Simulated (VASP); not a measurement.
A run of VASP 6.6.1 is set up as follows.

The input INCAR:

```
PREC     = Accurate       # precision mode
ENCUT    = 520            # plane-wave cutoff, eV
EDIFF    = 1E-7           # SCF threshold, eV
ISMEAR   = 0              # smearing method
SIGMA    = 0.1            # smearing width, eV
LREAL    = False          # projectors in reciprocal space
LASPH    = True           # aspherical terms in the spheres
NELM     = 60             # most SCF steps
ALGO     = Fast           # electronic algorithm
ISIF     = 2              # what is computed and relaxed
LWAVE    = False          # write WAVECAR
LCHARG   = False          # write CHGCAR
GGA      = CA             # functional
NBANDS   = 38             # bands
```

KPOINTS

```
Automatic mesh
0
Gamma
  12 12 12
```

File POSCAR:

```
SnBi3
1.0
   -2.3065667574      2.3065667574      5.4380004310
    2.3065667574     -2.3065667574      5.4380004310
    2.3065667574      2.3065667574     -5.4380004310
Sn Bi
1 3
Direct
    0.0000000000      0.0000000000      0.0000000000
    0.5000000000      0.5000000000      0.0000000000
    0.2500000000      0.7500000000      0.5000000000
    0.7500000000      0.2500000000      0.5000000000
```

Potentials or basis: VASP PAW LDA potentials, release 64 (Sn_d, Bi_d).

The run is started by

```bash
$ cat potpaw_LDA.64/Sn_d/POTCAR potpaw_LDA.64/Bi_d/POTCAR > POTCAR
$ mpirun -np 1 vasp_std > vasp.out
```

**Question.** Estimate the band gap on the k mesh.

**Answer.** Zero (an odd number of electrons rules out a gap without spin polarisation).

**Question.** What does it give for the pressure?

**Answer.** 0.1 GPa.

Caveat: spin-orbit coupling is left out, which moves the levels of the heavy elements.

The LDA single point behind this (4 atoms in its input) took 8.7 min (wall time) on one MPI rank of Intel Xeon 6975P-C (Granite Rapids). The host was shared with other jobs.
